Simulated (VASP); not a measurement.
The system is Ni.

```
Ni
1.0
     0.00000    1.75725    1.75725
     1.75725    0.00000    1.75725
     1.75725    1.75725    0.00000
Ni
1
Cartesian
  0.0000 0.0000 0.0000
```

Base run:

* Program: VASP 6.6.1
* Functional: PBE
* Potentials or basis: VASP PAW PBE potentials, release 64 (Ni)
* Cutoff: 520 eV
* k mesh: 15 × 15 × 15
* Occupations: methfessel-paxton, width 0.6 eV
* Spin: no spin polarisation

Its results: band gap on the k mesh zero (band 5 reaches 9.37 eV, above the bottom of band 6 at 8.42 eV); pressure -0.4 GPa.

After a change of settings the same cell gave: band gap on the k mesh zero (band 5 reaches 9.38 eV, above the bottom of band 6 at 8.43 eV); pressure 0.0 GPa. Which change was it?
A. occupations from methfessel-paxton, width 0.6 eV to fermi-dirac, width 0.1 eV
B. occupations from methfessel-paxton, width 0.6 eV to fermi-dirac, width 0.2 eV
C. occupations from methfessel-paxton, width 0.6 eV to methfessel-paxton, width 0.01 eV; further incar settings from ALGO = Normal; EDIFF = 1e-06; NBANDS = 11 to ALGO = Normal; EDIFF = 1e-07; NBANDS = 11

A.

Caveats: the run has no spin polarisation.

Cost: 16 timed runs behind this (PBE single point) took 5.3 to 71 s of wall time each (median 18 s), on one MPI rank of various AMD EPYC and Intel Xeon processors. Launch command: `mpirun -np 1 vasp_std > vasp.out`. The hosts were shared with other jobs, which can slow a run.
